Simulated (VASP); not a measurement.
# ZnCu (R-3m) in VASP: further runs

Runs on ZnCu. Level: PBE. Tasks: single point.

Everything below comes from runs of VASP 6.6.1. Logs are shortened: lines on timing, memory, paths and dates and some standing lists are left out, and cuts for length are marked.

**1. The cell of the first run**

It takes space group R-3m (No. 166, trigonal). Conventional cell: a = 5.017 Å, b = 5.017 Å, c = 3.388 Å, α = 90.00°, β = 90.00°, γ = 120.00°. Within 2.3 Å of Zn (site symmetry -3m) lie 2 Cu at 1.69 Å. Cu (site symmetry -3m) has 2 Zn at 1.69 Å within 2.3 Å.

**2. Single point, PBE (12.31 Å³/atom)**

The input, INCAR:

```
SYSTEM = ZnCu
ALGO = Fast
EDIFF = 1E-6
ENCUT = 520
GGA = PE
ISIF = 2
ISMEAR = 0
LASPH = .True.
LCHARG = .False.
LREAL = .False.
LWAVE = .False.
NBANDS = 18
NELM = 60
PREC = Accurate
SIGMA = 0.15
```

The input, KPOINTS:

```
k-points
0
Gamma
  16 16 16
  0 0 0
```

The input, POSCAR:

```
ZnCu
1.0
    3.0169281926     -0.5303124806     -0.5303124806
   -0.5303124806      3.0169281926     -0.5303124806
   -0.5303124806     -0.5303124806      3.0169281926
Zn Cu
1 1
Direct
    0.5000000000      0.5000000000      0.5000000000
    0.0000000000      0.0000000000      0.0000000000
```

Potentials or basis: VASP PAW PBE potentials, release 64 (Zn, Cu).

The run is started by

```bash
$ cat potpaw_PBE.64/Zn/POTCAR potpaw_PBE.64/Cu/POTCAR > POTCAR
$ mpirun -np 1 vasp_std > vasp.out
```

OUTCAR:

```text
SYSTEM = ZnCu
   EDIFF = 1E-6
   ENCUT = 520
   GGA = PE
   ISIF = 2
   ISMEAR = 0
   LASPH = .True.
   LREAL = .False.
   NELM = 60
   PREC = Accurate

 ion  position               nearest neighbor table
   1  0.500  0.500  0.500-   2 1.69   2 1.69
   2  0.000  0.000  0.000-   1 1.69   1 1.69

  LATTYP: Found a trigonal (rhomboedric) cell.
 ALAT       =     3.1087486829
 COS(alpha) =    -0.3019972964

  Lattice vectors:

 A1 = (   3.0169281926,  -0.5303124806,  -0.5303124806)
 A2 = (  -0.5303124806,   3.0169281926,  -0.5303124806)
 A3 = (  -0.5303124806,  -0.5303124806,   3.0169281926)

Analysis of symmetry for initial positions (statically):
=====================================================================
 Subroutine PRICEL returns:
 Original cell was already a primitive cell.

 Routine SETGRP: Setting up the symmetry group for a
 trigonal (rhombohedral) supercell.

 Subroutine GETGRP returns: Found 12 space group operations
 (whereof 12 operations were pure point group operations)
 out of a pool of 12 trial point group operations.

The static configuration has the point symmetry D_3d.

Analysis of symmetry for dynamics (positions and initial velocities):
=====================================================================
 Subroutine PRICEL returns:
 Original cell was already a primitive cell.

 Routine SETGRP: Setting up the symmetry group for a
 trigonal (rhombohedral) supercell.

 Subroutine GETGRP returns: Found 12 space group operations
 (whereof 12 operations were pure point group operations)
 out of a pool of 12 trial point group operations.

The dynamic configuration has the point symmetry D_3d.

 Subroutine INISYM returns: Found 12 space group operations
 (whereof 12 operations are pure point group operations),
 and found     1 'primitive' translations

----------------------------------------------------------------------------------------

                                     Primitive cell

  volume of cell :      24.6160

  direct lattice vectors                    reciprocal lattice vectors
     3.016928193 -0.530312481 -0.530312481     0.358328908  0.076419646  0.076419646
    -0.530312481  3.016928193 -0.530312481     0.076419646  0.358328908  0.076419646
    -0.530312481 -0.530312481  3.016928193     0.076419646  0.076419646  0.358328908

  length of vectors
[... 72 lines left out ...]
 SYSTEM =  ZnCu
   PREC   = accura    normal or accurate (medium, high low for compatibility)
   ISTART =      0    job   : 0-new  1-cont  2-samecut
   ICHARG =      2    charge: 1-file 2-atom 10-const
   ISPIN  =      1    spin polarized calculation?
   LNONCOLLINEAR =      F non collinear calculations
   LSORBIT =      F    spin-orbit coupling
   LASPH  =      T    aspherical Exc in radial PAW
   ENCUT  =  520.0 eV  38.22 Ry    6.18 a.u.   5.78  5.78  5.78*2*pi/ulx,y,z
   NELM   =     60;   NELMIN=  2; NELMDL= -5     # of ELM steps
   EDIFF  = 0.1E-05   stopping-criterion for ELM
   LREAL  =      F    real-space projection
   EDIFFG = 0.1E-04   stopping-criterion for IOM
   NSW    =      0    number of steps for IOM
   IBRION =     -1    ionic relax: 0-MD 1-quasi-New 2-CG
   NFREE  =      0    steps in history (QN), initial steepest desc. (CG)
   ISIF   =      2    stress and relaxation
   ISYM   =      2    0-nonsym 1-usesym 2-fastsym
   POTIM  = 0.5000    time-step for ionic-motion
   TEBEG  =    0.0;   TEEND  =   0.0 temperature during run
   PSTRESS=    0.0 pullay stress
   NELECT =      23.0000    total number of electrons
   NUPDOWN=      -1.0000    fix difference up-down
   EMIN   =  10.00;   EMAX   =-10.00  energy-range for DOS
   EFERMI =   0.00;   METHOD = LEGACY
   ISMEAR =     0;   SIGMA  =   0.15  broadening in eV -4-tet -1-fermi 0-gaus
   EFERMI_NEDOS =   21; number of points for ismear=-14 and -15
   IALGO  =     68    algorithm
   IMIX   =      4    mixing-type and parameters
     AMIX     =   0.40;   BMIX     =  1.00
     AMIX_MAG =   1.60;   BMIX_MAG =  1.00
  volume/ion in A,a.u.               =      12.31        83.06
  Fermi-wavevector in a.u.,A,eV,Ry     =   1.600460  3.024432 34.850965  2.561474
  Thomas-Fermi vector in A             =   2.697593
   LORBIT       =      0    0 simple, 1 ext, 2 COOP (PROOUT), +10 PAW based schemes
   GGA     = PE    functional components
   LHFCALC =     F    Hartree Fock is set to
   AEXX    =    0.0000 exact exchange contribution
   IVDW    =     0    specifies the selected vdW correction
   LEPSILON=     F    determine dielectric tensor
   LRPA    =     F    only Hartree local field effects (RPA)
 non-spin polarized calculation
 RMM-DIIS sequential band-by-band and
 Gauss-broadening in eV      SIGMA  =   0.15
  energy-cutoff  :      520.00
  volume of cell :       24.62
 maximum number of plane-waves:       688
   NGX = 11   NGY = 11   NGZ = 11

 number of electron      23.0000013 magnetization

 Free energy of the ion-electron system (eV)
  ---------------------------------------------------
  ext. energy  EPLUGINS =         0.00000000
  ---------------------------------------------------
  free energy    TOTEN  =         4.11362353 eV

  energy without entropy =        4.11996939  energy(sigma->0) =        4.11679646

 E-fermi :   6.1146     XC(G=0): -12.3176

 val. band max:        6.1126586962   @ k =  -0.3750   0.5000   0.1875
 cond. band min:       6.1392171531   @ k =   0.3750   0.3750   0.0625
 fundamental gap:      0.0265584569
 Fermi energy:         6.1145679985

 k-point     1 :       0.0000    0.0000    0.0000
  band No.  band energies     occupation
      1      -5.4655      2.00000
      2      -3.8696      2.00000
      3      -3.8557      2.00000
      4      -3.8557      2.00000
      5      -2.0613      2.00000
      6      -2.0613      2.00000
[... 481 lines left out ...]
      5      -2.0710      2.00000
      6      -2.0495      2.00000
[... 10 lines left out ...]
     17      20.3023      0.00000
     18      20.8031      0.00000

 [... further k-points ...]
[... 5 lines left out ...]
  --------------------------------------------------------------------------------------
  -------------------------------------------------------------------------------------
  Total       21.4015618     21.4015618     21.4015618     21.5375060     21.5375060     21.5375060
  in kB     1392.9597484   1392.9597484   1392.9597484   1401.8079267   1401.8079267   1401.8079267
  external PRESSURE =    1392.9597484 kB  Pullay stress =       0.0000000 kB

 VOLUME and BASIS-vectors are now :
 -----------------------------------------------------------------------------
  energy-cutoff  :      520.00
  volume of cell :       24.62
      direct lattice vectors                 reciprocal lattice vectors
     3.016928193 -0.530312481 -0.530312481     0.358328908  0.076419646  0.076419646
    -0.530312481  3.016928193 -0.530312481     0.076419646  0.358328908  0.076419646
    -0.530312481 -0.530312481  3.016928193     0.076419646  0.076419646  0.358328908

 POSITION                                       TOTAL-FORCE (eV/Angst)
 -----------------------------------------------------------------------------------
      0.97815      0.97815      0.97815        -0.000000      0.000000     -0.000000
      0.00000      0.00000      0.00000         0.000000     -0.000000      0.000000
 -----------------------------------------------------------------------------------
    total drift:                                0.000000      0.000000     -0.000000

  FREE ENERGIE OF THE ION-ELECTRON SYSTEM (eV)
  ---------------------------------------------------
  free  energy   TOTEN  =         4.1136235292 eV

  energy  without entropy=        4.1199693870  energy(sigma->0) =        4.11679646
```

OSZICAR:

```text
N       E                     dE             d eps       ncg     rms          rms(c)
DAV:   1     0.128778690228E+03    0.12878E+03   -0.11480E+04 16196   0.218E+03
DAV:   2     0.963314965569E+01   -0.11915E+03   -0.11479E+03 15068   0.312E+02
DAV:   3     0.368301898268E+01   -0.59501E+01   -0.59124E+01 16970   0.838E+01
DAV:   4     0.362492679026E+01   -0.58092E-01   -0.58071E-01 17104   0.767E+00
DAV:   5     0.362408084176E+01   -0.84595E-03   -0.84592E-03 16936   0.953E-01    0.148E+01
RMM:   6     0.390296805046E+01    0.27889E+00   -0.17028E+00 17263   0.199E+01    0.711E+00
RMM:   7     0.404231626575E+01    0.13935E+00   -0.72315E-01 17157   0.133E+01    0.618E+00
RMM:   8     0.411389032861E+01    0.71574E-01   -0.78153E-02 18130   0.370E+00    0.399E-01
RMM:   9     0.411390697189E+01    0.16643E-04   -0.98389E-03 18584   0.154E+00    0.753E-02
RMM:  10     0.411349127139E+01   -0.41570E-03   -0.41824E-03 19659   0.726E-01    0.123E-01
RMM:  11     0.411365441656E+01    0.16315E-03   -0.16121E-03 18296   0.658E-01    0.402E-02
RMM:  12     0.411363128704E+01   -0.23130E-04   -0.43631E-04 21088   0.183E-01    0.117E-02
RMM:  13     0.411362551223E+01   -0.57748E-05   -0.66051E-05 18711   0.902E-02    0.835E-03
RMM:  14     0.411362303185E+01   -0.24804E-05   -0.23231E-05 17185   0.556E-02    0.146E-02
RMM:  15     0.411362352915E+01    0.49730E-06   -0.79928E-06 16124   0.303E-02
   1 F= 0.41136235E+01 E0= 0.41167965E+01  d E =-.634586E-02
```

stdout:

```text
POSCAR found type information on POSCAR ZnCu
 POSCAR found :  2 types and       2 ions
 scaLAPACK will be used
 LDA part: xc-table for (Slater+PW92), standard interpolation
 POSCAR, INCAR and KPOINTS ok, starting setup
 FFT: planning ... GRIDC
 FFT: planning ... GRID_SOFT
 FFT: planning ... GRID
 WAVECAR not read
 entering main loop
WARNING in EDDRMM: call to ZHEGV failed, returncode =   6  3     16
WARNING in EDDRMM: call to ZHEGV failed, returncode =   6  3     18
```

Wall time 60 s (1 thread of Intel Xeon 6975P-C (Granite Rapids), shared host); peak memory 0.29 GiB.

What came out:

* Free energy: 4.1136 eV
* Pressure: 139.3 GPa
* Band gap on the k mesh: zero (an odd number of electrons rules out a gap without spin polarisation)

Stress tensor (GPa, compression positive):
```
139.30 140.18 140.18
140.18 139.30 140.18
140.18 140.18 139.30
```

Levels at points of the mesh, in eV from the Fermi level:
```
           k point  band 9  band 10  band 11  band 12  band 13  band 14
(0.00, 0.00, 0.00)   -3.03    -3.03    -2.91     7.68    10.47    10.47
(0.50, 0.00, 0.00)   -4.78    -3.85    -3.74    -2.67     8.22     8.38
(0.50, 0.50, 0.00)   -3.30    -2.99    -2.94    -1.63     3.56     6.42
(0.50, 0.50, 0.50)   -3.51    -3.51     0.37     1.84     3.11     3.11
```

Caveat: atoms lie so close that the PAW spheres overlap strongly, which falsifies energies and pressures; the cell stands under pressure.

**3. Single point, PBE (12.31 Å³/atom)**

The input, INCAR:

```
  PREC = Accurate
  ENCUT = 520
  EDIFF = 1E-6
  ISMEAR = 0
  SIGMA = 0.15
  LREAL = F
  LASPH = T
  NELM = 100
  ALGO = Fast
  ISIF = 2
  LWAVE = F
  LCHARG = F
  GGA = PE
  NBANDS = 18
```

The input, KPOINTS:

```
regular mesh
0
Gamma
  16 16 16
```

The input, POSCAR:

```
ZnCu
1.0
    2.9214164987     -0.1863631886     -0.1863631886
   -0.1863631886      2.9214164987     -0.1863631886
   -0.1863631886     -0.1863631886      2.9214164987
Zn Cu
1 1
Direct
    0.5000000000      0.5000000000      0.5000000000
    0.0000000000      0.0000000000      0.0000000000
```

Potentials or basis: VASP PAW PBE potentials, release 64 (Zn, Cu).

The run is started by

```bash
$ cat potpaw_PBE.64/Zn/POTCAR potpaw_PBE.64/Cu/POTCAR > POTCAR
$ mpirun -np 1 vasp_std > vasp.out
```

Wall time 67 s (1 thread of Intel Xeon 6975P-C (Granite Rapids), shared host); peak memory 0.3 GiB.

The run converged. Its results:

```
Free energy            : -4.3965 eV
Pressure               : 17.8 GPa
Band gap on the k mesh : zero (an odd number of electrons rules out a gap without spin polarisation)
```

Stress tensor (GPa, compression positive):
```
17.82 21.93 21.93
21.93 17.82 21.93
21.93 21.93 17.82
```

Levels at points of the mesh, in eV from the Fermi level:
```csv
k point,band 8,band 9,band 10,band 11,band 12,band 13,band 14,band 15
"(0.00, 0.00, 0.00)",-3.75,-2.98,-2.98,-2.95,5.65,7.08,7.08,11.68
"(0.50, 0.00, 0.00)",-4.02,-3.83,-3.39,-3.09,-2.21,10.80,11.03,11.13
"(0.50, 0.50, 0.00)",-3.15,-3.06,-2.93,-2.74,-0.95,0.66,3.75,11.86
"(0.50, 0.50, 0.50)",-4.57,-2.76,-2.76,2.41,3.54,3.54,3.85,3.85
```

Caveat: the cell stands under pressure.

The gap in the log of VASP goes by the Fermi energy; the results here count the filled bands.